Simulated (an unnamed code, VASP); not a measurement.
# One calculation of C, two programs

```
C
1.0
     3.44535    0.00000    0.00000
     0.00000    3.44535    0.00000
     0.00000    0.00000    3.69659
C
4
Direct
  0.00000 0.29998 0.00000
  0.70002 0.00000 0.00000
  0.29998 0.00000 0.00000
  0.00000 0.70002 0.00000
```

Change from the starting cell: the structure that the rattled cell fell into.

Alike in both runs: task relaxation of cell and atoms; functional PBE; k mesh 14 × 14 × 12; occupations gaussian, width 0.1 eV; no spin polarisation.

|  | VASP | unnamed code |
| --- | --- | --- |
| version | VASP 6.6.1 | unnamed code |
| potentials or method | VASP PAW PBE potentials, release 64 (C) | scalar-relativistic, plane waves, PAW |
| plane-wave cutoff (eV) | 600 | 420 |
| valence electrons in the cell | 16 | 16 |

```tsv
	VASP	unnamed code	unnamed code less VASP
gap on the k mesh at the Fermi level, each at its own relaxed structure (eV)	none	none	-
relaxed volume (Å³/atom)	12.46	13.11	+0.649
relaxed length of the cell vector where the two differ most in proportion (Å)	4.199	4.420	+0.2202
```

A gap of «none» marks a metal or a gap that the smearing closes. One of these differences is far larger than is usual between the two programs; its cause wasn't traced.

Time and hardware:

|  | VASP | unnamed code |
| --- | --- | --- |
| wall time | not given | 206 s |
| run on | 1 core | 1 thread |
| processor | Intel Xeon Platinum 8488C (Sapphire Rapids) | Arm Neoverse V2 |
| launch command | `mpirun -np 1 vasp_std > vasp.out` | `dft run input.yaml --threads 1 --pin off --max-ram 2560MiB --backend cpu --events-out ev --progress --plain --runs-dir out` |

Each time is that of a single run on a shared host, so it is rough. The unnamed code's time covers its whole relaxation, of 26 steps. The unnamed code was a development build.
